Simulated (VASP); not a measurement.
# Os (P6_3/mmc) in VASP: notebook

The runs below take Os through electric field gradients, with PBEsol.

Everything below comes from runs of VASP 6.6.1. Logs are shortened: lines on timing, memory, paths and dates and some standing lists are left out, and cuts for length are marked.

**1. The cell of the first run**

Symmetry: P6_3/mmc, No. 194, hexagonal system. The conventional cell has a = 2.734 Å, b = 2.734 Å, c = 4.406 Å, α = 90.00°, β = 90.00°, γ = 120.00°. Os (site symmetry -6m2) has 12 Os at 2.71 to 2.73 Å within 3.6 Å.

**2. Electric field gradients, PBEsol (zz strain of +2 %)**

File INCAR:

```
ALGO = Normal ; EDIFF = 1E-8
ENCUT = 520 ; GGA = PS
GGA_COMPAT = F ; ISIF = 2
ISMEAR = -1 ; LASPH = T
LCHARG = F ; LEFG = T
LREAL = F ; LWAVE = F
NBANDS = 15 ; NELM = 120
PREC = Accurate ; SIGMA = 0.05
```

File KPOINTS:

```
k-points
0
Gamma
  15 15 9
```

File POSCAR:

```
Os
1.0
    2.7340999755      0.0000000000      0.0000000000
   -1.3670499878      2.3678000353      0.0000000000
    0.0000000000      0.0000000000      4.4060940000
Os
2
Direct
    0.3333333333      0.6666666667      0.2500000000
    0.6666666667      0.3333333333      0.7500000000
```

Potentials or basis: VASP PAW PBE potentials, release 64 (Os).

The run is started by

```
$ cat potpaw_PBE.64/Os/POTCAR > POTCAR
$ mpirun -np 1 vasp_std > vasp.out
```

OUTCAR:

```text
EDIFF = 1E-8
   ENCUT = 520
   GGA = PS
   ISIF = 2
   ISMEAR = -1
   LASPH = T
   LREAL = F
   NELM = 120
   PREC = Accurate

 ion  position               nearest neighbor table
   1  0.333  0.667  0.250-   2 2.71   2 2.71   2 2.71   2 2.71   2 2.71   2 2.71
   2  0.667  0.333  0.750-   1 2.71   1 2.71   1 2.71   1 2.71   1 2.71   1 2.71

  LATTYP: Found a hexagonal cell.
 ALAT       =     2.7340999755
 C/A-ratio  =     1.6115336087

  Lattice vectors:

 A1 = (   2.7340999755,   0.0000000000,   0.0000000000)
 A2 = (  -1.3670499878,   2.3678000353,   0.0000000000)
 A3 = (   0.0000000000,   0.0000000000,   4.4060940000)

Analysis of symmetry for initial positions (statically):
=====================================================================
 Subroutine PRICEL returns:
 Original cell was already a primitive cell.

 Routine SETGRP: Setting up the symmetry group for a
 hexagonal supercell.

 Subroutine GETGRP returns: Found 24 space group operations
 (whereof 12 operations were pure point group operations)
 out of a pool of 24 trial point group operations.

The static configuration has the point symmetry D_3d.
 The point group associated with its full space group is D_6h.

Analysis of symmetry for dynamics (positions and initial velocities):
=====================================================================
 Subroutine PRICEL returns:
 Original cell was already a primitive cell.

 Routine SETGRP: Setting up the symmetry group for a
 hexagonal supercell.

 Subroutine GETGRP returns: Found 24 space group operations
 (whereof 12 operations were pure point group operations)
 out of a pool of 24 trial point group operations.

The dynamic configuration has the point symmetry D_3d.
 The point group associated with its full space group is D_6h.

 Subroutine INISYM returns: Found 24 space group operations
 (whereof 12 operations are pure point group operations),
 and found     1 'primitive' translations

----------------------------------------------------------------------------------------

                                     Primitive cell

  volume of cell :      28.5242

  direct lattice vectors                    reciprocal lattice vectors
     2.734099975  0.000000000  0.000000000     0.365751073  0.211166481  0.000000000
    -1.367049988  2.367800035  0.000000000     0.000000000  0.422332961  0.000000000
     0.000000000  0.000000000  4.406094000     0.000000000  0.000000000  0.226958390

  length of vectors
     2.734099975  2.734099976  4.406094000     0.422332961  0.422332961  0.226958390

  position of ions in fractional coordinates (direct lattice)
     0.333333333  0.666666667  0.250000000
     0.666666667  0.333333333  0.750000000

  ion indices of the primitive-cell ions
   primitive index   ion index
                 1           1
                 2           2

----------------------------------------------------------------------------------------

 KPOINTS: k-points

Automatic generation of k-mesh.
 Grid dimensions read from file:
 generate k-points for:   15   15    9

 Generating k-lattice:

  Cartesian coordinates                     Fractional coordinates (reciprocal lattice)
     0.024383405  0.014077765  0.000000000     0.066666667  0.000000000  0.000000000
     0.000000000  0.028155531  0.000000000     0.000000000  0.066666667  0.000000000
     0.000000000  0.000000000  0.025217599     0.000000000  0.000000000  0.111111111

  Length of vectors
     0.028155531  0.028155531  0.025217599

  Shift w.r.t. Gamma in fractional coordinates (k-lattice)
     0.000000000  0.000000000  0.000000000

 Subroutine IBZKPT returns following result:
 ===========================================

 Found    135 irreducible k-points:

[... 34 lines left out ...]
   NGXF,Y,Z  is equivalent  to a cutoff of  24.32, 24.32, 27.17 a.u.
 SYSTEM =  unknown system
   PREC   = accura    normal or accurate (medium, high low for compatibility)
   ISTART =      0    job   : 0-new  1-cont  2-samecut
   ICHARG =      2    charge: 1-file 2-atom 10-const
   ISPIN  =      1    spin polarized calculation?
   LNONCOLLINEAR =      F non collinear calculations
   LSORBIT =      F    spin-orbit coupling
   LASPH  =      T    aspherical Exc in radial PAW
   ENCUT  =  520.0 eV  38.22 Ry    6.18 a.u.   5.08  5.08  8.19*2*pi/ulx,y,z
   NELM   =    120;   NELMIN=  2; NELMDL= -5     # of ELM steps
   EDIFF  = 0.1E-07   stopping-criterion for ELM
   LREAL  =      F    real-space projection
   EDIFFG = 0.1E-06   stopping-criterion for IOM
   NSW    =      0    number of steps for IOM
   IBRION =     -1    ionic relax: 0-MD 1-quasi-New 2-CG
   NFREE  =      0    steps in history (QN), initial steepest desc. (CG)
   ISIF   =      2    stress and relaxation
   ISYM   =      2    0-nonsym 1-usesym 2-fastsym
   POTIM  = 0.5000    time-step for ionic-motion
   TEBEG  =    0.0;   TEEND  =   0.0 temperature during run
   PSTRESS=    0.0 pullay stress
   NELECT =      16.0000    total number of electrons
   NUPDOWN=      -1.0000    fix difference up-down
   EMIN   =  10.00;   EMAX   =-10.00  energy-range for DOS
   EFERMI =   0.00;   METHOD = LEGACY
   ISMEAR =    -1;   SIGMA  =   0.05  broadening in eV -4-tet -1-fermi 0-gaus
   EFERMI_NEDOS =   21; number of points for ismear=-14 and -15
   IALGO  =     38    algorithm
   IMIX   =      4    mixing-type and parameters
     AMIX     =   0.40;   BMIX     =  1.00
     AMIX_MAG =   1.60;   BMIX_MAG =  1.00
  volume/ion in A,a.u.               =      14.26        96.25
  Fermi-wavevector in a.u.,A,eV,Ry     =   1.350135  2.551385 24.801567  1.822864
  Thomas-Fermi vector in A             =   2.477664
   LORBIT       =      0    0 simple, 1 ext, 2 COOP (PROOUT), +10 PAW based schemes
   GGA     = PS    functional components
   LHFCALC =     F    Hartree Fock is set to
   AEXX    =    0.0000 exact exchange contribution
   IVDW    =     0    specifies the selected vdW correction
   LEPSILON=     F    determine dielectric tensor
   LRPA    =     F    only Hartree local field effects (RPA)
 non-spin polarized calculation
  energy-cutoff  :      520.00
  volume of cell :       28.52
 maximum number of plane-waves:       783
   NGX = 11   NGY = 11   NGZ = 17

 number of electron      15.9999999 magnetization

 Free energy of the ion-electron system (eV)
  ---------------------------------------------------
  ext. energy  EPLUGINS =         0.00000000
  ---------------------------------------------------
  free energy    TOTEN  =       -24.45728867 eV

  energy without entropy =      -24.44838471  energy(sigma->0) =      -24.45283669

 E-fermi :   8.9968     XC(G=0): -14.0441

 val. band max:        8.9943170236   @ k =   0.2667   0.2000   0.1111
 cond. band min:       8.9970107542   @ k =   0.1333   0.0000   0.3333
 fundamental gap:      0.0026937306
 Fermi energy:         8.9967676574

 k-point     1 :       0.0000    0.0000    0.0000
  band No.  band energies     occupation
      1      -1.8044      2.00000
      2       1.3433      2.00000
      3       6.0583      2.00000
      4       6.0622      2.00000
      5       6.0622      2.00000
      6       6.8270      2.00000
      7       6.8270      2.00000
      8       7.6702      2.00000
      9       7.6702      2.00000
     10       8.7894      1.96888
     11      10.6650      0.00000
     12      10.6650      0.00000
     13      17.5691      0.00000
     14      23.1610      0.00000
[... 401 lines left out ...]
      2       3.0834      2.00000
      3       3.0914      2.00000
      4       5.1672      2.00000
      5       5.4623      2.00000
      6       6.0548      2.00000
      7       7.3006      2.00000
      8      10.3239      0.00000
      9      10.9552      0.00000
     10      10.9980      0.00000
     11      14.1345      0.00000
     12      14.7809      0.00000
     13      17.2740      0.00000
     14      20.1495      0.00000
     15      22.4197      0.00000

 [... further k-points ...]

------------------------ aborting loop because EDIFF is reached ----------------------------------------

  FORCE on cell =-STRESS in cart. coord.  units (eV):
  Direction    XX          YY          ZZ          XY          YZ          ZX
  --------------------------------------------------------------------------------------
  -------------------------------------------------------------------------------------
  Total       -1.2296590     -1.2296590     -3.2674835      0.0000000      0.0000000      0.0000000
  in kB      -69.0688303    -69.0688303   -183.5315871      0.0000000      0.0000000      0.0000000
  external PRESSURE =    -107.2230826 kB  Pullay stress =       0.0000000 kB

 VOLUME and BASIS-vectors are now :
 -----------------------------------------------------------------------------
  energy-cutoff  :      520.00
  volume of cell :       28.52
      direct lattice vectors                 reciprocal lattice vectors
     2.734099975  0.000000000  0.000000000     0.365751073  0.211166481  0.000000000
    -1.367049988  2.367800035  0.000000000     0.000000000  0.422332961  0.000000000
     0.000000000  0.000000000  4.406094000     0.000000000  0.000000000  0.226958390

 POSITION                                       TOTAL-FORCE (eV/Angst)
 -----------------------------------------------------------------------------------
     -0.00000      1.57853      1.10152         0.000000     -0.000000      0.000000
      1.36705      0.78927      3.30457        -0.000000      0.000000      0.000000
 -----------------------------------------------------------------------------------
    total drift:                               -0.000000      0.000000     -0.000000

  FREE ENERGIE OF THE ION-ELECTRON SYSTEM (eV)
  ---------------------------------------------------
  free  energy   TOTEN  =       -24.4572886732 eV

  energy  without entropy=      -24.4483847094  energy(sigma->0) =      -24.45283669

 Electric field gradients (V/A^2)
---------------------------------------------------------------------
 ion       V_xx      V_yy      V_zz      V_xy      V_xz      V_yz
---------------------------------------------------------------------
   1      17.214    17.214   -34.427    -0.000     0.000     0.000
   2      17.214    17.214   -34.427    -0.000    -0.000     0.000
---------------------------------------------------------------------

 Electric field gradients after diagonalization (V/A^2)
 (convention: |V_zz| > |V_xx| > |V_yy|)
----------------------------------------------------------------------
 ion       V_xx      V_yy      V_zz     asymmetry (V_yy - V_xx)/ V_zz
----------------------------------------------------------------------
   1      17.214    17.214   -34.427       0.000
   2      17.214    17.214   -34.427       0.000
----------------------------------------------------------------------

           NMR quadrupolar parameters

 Cq : quadrupolar parameter    Cq=e*Q*V_zz/h
 eta: asymmetry parameters     (V_yy - V_xx)/ V_zz
 Q  : nuclear electric quadrupole moment in mb (millibarn)
----------------------------------------------------------------------
 ion       Cq(MHz)       eta       Q (mb)
----------------------------------------------------------------------
   1      -0.083       0.000       1.000
   2      -0.083       0.000       1.000
----------------------------------------------------------------------
```

Wall time 44 s (1 thread of Intel Xeon (Emerald Rapids), shared host); peak memory 0.18 GiB.

What came out:

```yaml
Free_energy: -24.4573 eV
Pressure: -10.7 GPa
Band_gap_on_the_k_mesh: zero (bands 8 and 9 overlap by 3.85 eV)
Largest_electric_field_gradient_by_atom: Os -34.4 V/Å²
```

Stress tensor (GPa, compression positive):
```
 -6.91   0.00   0.00
  0.00  -6.91   0.00
  0.00   0.00 -18.35
```

Levels at points of the mesh, in eV from the Fermi level:
```csv
k point,band 6,band 7,band 8,band 9,band 10,band 11
"(0.00, 0.00, 0.00)",-2.17,-2.17,-1.33,-1.33,-0.21,1.67
```

Electric field gradients, principal values (V/Å²):
| atom | least | middle | greatest (by size) |
| --- | --- | --- | --- |
| 1 Os | 17.214 | 17.214 | -34.427 |
| 2 Os | 17.214 | 17.214 | -34.427 |

Caveat: the cell differs from its parent crystal (zz strain of +2 %); the stress differs along the axes, from -18 to -7 GPa; without QUAD_EFG the Cq values of the log hold for a quadrupole moment of 1 mb, not for the nuclei; the PAW data sets were made with another functional, which shifts forces and pressure a little; spin-orbit coupling is left out, which moves the levels of the heavy elements.

**3. Electric field gradients, PBEsol (equal xx and yy strain of +2 %)**

File INCAR:

```
SYSTEM = Os
ALGO = Normal
EDIFF = 1E-8
ENCUT = 520
GGA = PS
GGA_COMPAT = .FALSE.
ISIF = 2
ISMEAR = -1
LASPH = .TRUE.
LCHARG = .FALSE.
LEFG = .TRUE.
LREAL = .FALSE.
LWAVE = .FALSE.
NBANDS = 15
NELM = 120
PREC = Accurate
SIGMA = 0.05
```

File KPOINTS:

```
k-points
0
G
  15 15 9
  0 0 0
```

File POSCAR:

```
Os
1.0
    2.7887819750      0.0000000000      0.0000000000
   -1.3943909876      2.4151560360      0.0000000000
    0.0000000000      0.0000000000      4.3197000000
Os
2
Direct
    0.3333333333      0.6666666667      0.2500000000
    0.6666666667      0.3333333333      0.7500000000
```

Potentials or basis: VASP PAW PBE potentials, release 64 (Os).

The run is started by

```
$ cat potpaw_PBE.64/Os/POTCAR > POTCAR
$ mpirun -np 1 vasp_std > vasp.out
```

OUTCAR:

```text
SYSTEM = Os
   EDIFF = 1E-8
   ENCUT = 520
   GGA = PS
   ISIF = 2
   ISMEAR = -1
   LASPH = .TRUE.
   LREAL = .FALSE.
   NELM = 120
   PREC = Accurate

 ion  position               nearest neighbor table
   1  0.333  0.667  0.250-   2 2.69   2 2.69   2 2.69   2 2.69   2 2.69   2 2.69
   2  0.667  0.333  0.750-   1 2.69   1 2.69   1 2.69   1 2.69   1 2.69   1 2.69

  LATTYP: Found a hexagonal cell.
 ALAT       =     2.7887819750
 C/A-ratio  =     1.5489557946

  Lattice vectors:

 A1 = (   2.7887819750,   0.0000000000,   0.0000000000)
 A2 = (  -1.3943909876,   2.4151560360,   0.0000000000)
 A3 = (   0.0000000000,   0.0000000000,   4.3197000000)

Analysis of symmetry for initial positions (statically):
=====================================================================
 Subroutine PRICEL returns:
 Original cell was already a primitive cell.

 Routine SETGRP: Setting up the symmetry group for a
 hexagonal supercell.
[... 623 lines left out ...]
  volume of cell :       29.09
      direct lattice vectors                 reciprocal lattice vectors
     2.788781975  0.000000000  0.000000000     0.358579483  0.207025961  0.000000000
    -1.394390988  2.415156036  0.000000000     0.000000000  0.414051923  0.000000000
     0.000000000  0.000000000  4.319700000     0.000000000  0.000000000  0.231497558

 POSITION                                       TOTAL-FORCE (eV/Angst)
 -----------------------------------------------------------------------------------
     -0.00000      1.61010      1.07993         0.000000     -0.000000      0.000000
      1.39439      0.80505      3.23977        -0.000000      0.000000      0.000000
 -----------------------------------------------------------------------------------
    total drift:                               -0.000000      0.000000     -0.000000

  FREE ENERGIE OF THE ION-ELECTRON SYSTEM (eV)
  ---------------------------------------------------
  free  energy   TOTEN  =       -24.4096771140 eV

  energy  without entropy=      -24.3996638110  energy(sigma->0) =      -24.40467046

 Electric field gradients (V/A^2)
---------------------------------------------------------------------
 ion       V_xx      V_yy      V_zz      V_xy      V_xz      V_yz
---------------------------------------------------------------------
   1      57.286    57.285  -114.571    -0.000     0.000    -0.000
   2      57.286    57.285  -114.571    -0.000    -0.000     0.000
---------------------------------------------------------------------

 Electric field gradients after diagonalization (V/A^2)
 (convention: |V_zz| > |V_xx| > |V_yy|)
----------------------------------------------------------------------
 ion       V_xx      V_yy      V_zz     asymmetry (V_yy - V_xx)/ V_zz
----------------------------------------------------------------------
   1      57.286    57.285  -114.571       0.000
   2      57.286    57.285  -114.571       0.000
----------------------------------------------------------------------

           NMR quadrupolar parameters

 Cq : quadrupolar parameter    Cq=e*Q*V_zz/h
 eta: asymmetry parameters     (V_yy - V_xx)/ V_zz
 Q  : nuclear electric quadrupole moment in mb (millibarn)
----------------------------------------------------------------------
 ion       Cq(MHz)       eta       Q (mb)
----------------------------------------------------------------------
   1      -0.277       0.000       1.000
   2      -0.277       0.000       1.000
----------------------------------------------------------------------
```

stdout:

```text
POSCAR found type information on POSCAR Os
 POSCAR found :  1 types and       2 ions
 scaLAPACK will be used
 -----------------------------------------------------------------------------
|                                                                             |
|                                                                             |
|     You enforced a specific xc type in the INCAR file but a different       |
|     I HOPE YOU KNOW WHAT YOU ARE DOING!                                     |
|                                                                             |
 -----------------------------------------------------------------------------

 LDA part: xc-table for (Slater+PW92), standard interpolation
 POSCAR, INCAR and KPOINTS ok, starting setup
 FFT: planning ... GRIDC
 FFT: planning ... GRID_SOFT
 FFT: planning ... GRID
 WAVECAR not read
 entering main loop
ion   1

ion   2
```

Run time: 50 s. Hardware: 1 thread of Intel Xeon (Emerald Rapids), shared host; peak memory 0.18 GiB.

Results:

| Property | Result |
| --- | --- |
| Free energy | -24.4097 eV |
| Pressure | -17.4 GPa |
| Band gap on the k mesh | zero (bands 8 and 9 overlap by 3.59 eV) |
| Largest electric field gradient by atom | Os -114.6 V/Å² |

Electric field gradients, principal values (V/Å²):
```csv
atom,least,middle,greatest (by size)
1 Os,57.285,57.286,-114.571
2 Os,57.285,57.286,-114.571
```

Caveat: the cell differs from its parent crystal (equal xx and yy strain of +2 %); the stress differs along the axes, from -21 to -11 GPa; without QUAD_EFG the Cq values of the log hold for a quadrupole moment of 1 mb, not for the nuclei; the PAW data sets were made with another functional, which shifts forces and pressure a little; spin-orbit coupling is left out, which moves the levels of the heavy elements.

The gap in the log of VASP goes by the Fermi energy; the results here count the filled bands.